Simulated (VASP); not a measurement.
Write the native input for VASP 6.6.1 that does the following.

```
Task                   : single point
Functional             : PBE
Potentials or basis    : VASP PAW PBE potentials, release 64 (O, Ni)
Cutoff                 : 520 eV
k mesh                 : 8 × 8 × 8
Occupations            : fermi-dirac, width 0.03 eV
Spin                   : no spin polarisation
Hubbard terms          : Ni d U = 6.6 eV
Dipole correction      : no
Further INCAR settings : ALGO = Normal; EDIFF = 1e-07; NBANDS = 24
```

The structure of NiO lies in POSCAR:

```
NiO
1.0
    4.1771000000      2.0885500000      2.0885500000
    2.0885500000      4.1771000000      2.0885500000
    2.0885500000      2.0885500000      4.1771000000
O Ni
2 2
Direct
    0.2500000000      0.2500000000      0.2500000000
    0.7500000000      0.7500000000      0.7500000000
    0.0000000000      0.0000000000      0.0000000000
    0.5000000000      0.5000000000      0.5000000000
```

The input as run:

INCAR

```
SYSTEM = NiO
PREC     = Accurate       ! precision mode
ENCUT    = 520            ! plane-wave cutoff, eV
EDIFF    = 1E-7           ! SCF threshold, eV
ISMEAR   = -1             ! smearing method
SIGMA    = 0.03           ! smearing width, eV
LREAL    = .False.        ! projectors in reciprocal space
LASPH    = .True.         ! aspherical terms in the spheres
NELM     = 150            ! most SCF steps
ALGO     = Normal         ! electronic algorithm
ISIF     = 2              ! what is computed and relaxed
LWAVE    = .False.        ! write WAVECAR
LCHARG   = .True.         ! write CHGCAR
LMAXMIX  = 4              ! l up to which the mixer works
LDAU     = .True.         ! DFT+U
LDAUTYPE = 2            
LDAUL    = -1 2           ! shell
LDAUU    = 0 6.6          ! U, eV
LDAUJ    = 0 0          
LDAUPRINT= 1            
GGA      = PE             ! functional
LELF     = .True.         ! ELF
LVHAR    = .True.       
NBANDS   = 24             ! bands
```

KPOINTS

```
Automatic mesh
0
Gamma
  8 8 8
  0 0 0
```

Potentials or basis: VASP PAW PBE potentials, release 64 (O, Ni).

The run is started by

```sh
$ cat potpaw_PBE.64/O/POTCAR potpaw_PBE.64/Ni/POTCAR > POTCAR
$ mpirun -np 1 vasp_std > vasp.out
```

It gave:

```yaml
Pressure: -12.0 GPa
Band_gap_on_the_k_mesh: zero (band 16 reaches 7.49 eV, above the bottom of band 17 at 7.01 eV)
```

Caveat: the run has no spin polarisation; U without spin polarisation on a metal has little footing.

It took 72 s on 1 thread of Intel(R) Xeon(R) 6975P-C (Granite Rapids), on a shared host, peak memory 0.25 GiB.
